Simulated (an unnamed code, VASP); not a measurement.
**Two plane-wave programs on KF**

```
CELL_PARAMETERS angstrom
4.43941 0.00000 0.00000
-2.21971 3.84464 0.00000
0.00000 0.00000 5.21844
ATOMIC_POSITIONS crystal
K 0.33333 0.66667 0.25000
K 0.66667 0.33333 0.75000
F 0.66667 0.33333 0.25000
F 0.33333 0.66667 0.75000
```

Alike in both runs: task single point; functional r2SCAN; k mesh 6 × 6 × 4; no spin polarisation.

|  | VASP | unnamed code |
| --- | --- | --- |
| version | VASP 6.6.1 | unnamed code |
| potentials or method | VASP PAW PBE potentials, release 64 (K_sv, F) | plane waves, PAW |
| plane-wave cutoff (eV) | 520 | 500 |
| occupations | gaussian, width 0.01 eV | fixed |
| valence electrons in the cell | 32 | 32 |

VASP gave:

| Item | Value |
| --- | --- |
| gap on the k mesh at the Fermi level (eV) | 6.04 |
| pressure (GPa) | 0.9 |
| traceless stress, the component that is largest in VASP (GPa) | 0.14 |

Problem. What did the unnamed code give for the same quantities?

Solution. gap on the k mesh at the Fermi level (eV): 6.05; pressure (GPa): 0.9; traceless stress, the component that is largest in VASP (GPa): 0.13.

VASP's potentials were made for PBE, not for r2SCAN.

Time and hardware:

- unnamed code: 3.7 s of wall time on 2 threads of an Arm Neoverse V1, started by `dft run input.yaml --threads 2 --pin off --max-ram 2764MiB --backend cpu --events-out ev --progress --plain --runs-dir out`.

Each time is that of a single run on a host shared with other jobs, which can slow it. A time includes anything else that the run computed. The unnamed code was a development build.
